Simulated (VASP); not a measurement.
Input of a VASP 6.6.1 run:

INCAR

```
  PREC = Accurate
  ENCUT = 520
  EDIFF = 1E-6
  ISMEAR = -1
  SIGMA = 0.086
  LREAL = F
  LASPH = T
  NELM = 100
  ALGO = Normal
  ISIF = 2
  LWAVE = F
  LCHARG = F
  GGA = PE
  NBANDS = 20
```

Contents of KPOINTS:

```
regular mesh
0
Gamma
  4 4 4
```

The input POSCAR:

```
SnTe2
1.0
    0.0000000000      3.7010376722      3.7010376722
    3.7010376722      0.0000000000      3.7010376722
    3.7010376722      3.7010376722      0.0000000000
Sn Te
1 2
Direct
    0.0089834265     -0.0203767177      0.0023193495
    0.2207013471      0.2676792532      0.2458975240
    0.7814675926      0.7166276690      0.7494427903
```

Potentials or basis: VASP PAW PBE potentials, release 64 (Sn_d, Te).

The run is started by

```console
$ cat potpaw_PBE.64/Sn_d/POTCAR potpaw_PBE.64/Te/POTCAR > POTCAR
$ mpirun -np 1 vasp_std > vasp.out
```

(1) What does it give for the band gap on the k mesh?

(2) Estimate the largest force.

Answers

(1) zero (bands 13 and 14 overlap by 1.56 eV).

(2) 0.417 eV/Å.

Caveat: the k points lie up to 0.37 Å⁻¹ apart, too coarse for converged energies and pressures of a metal; the atoms stand as in a frame of molecular dynamics; spin-orbit coupling is left out, which moves the levels of the heavy elements.

Cost: the PBE single point behind this (3 atoms in its input) took 32 s of wall time on one MPI rank of Intel Xeon 6975P-C (Granite Rapids). The host was shared with other jobs, which can slow a run.
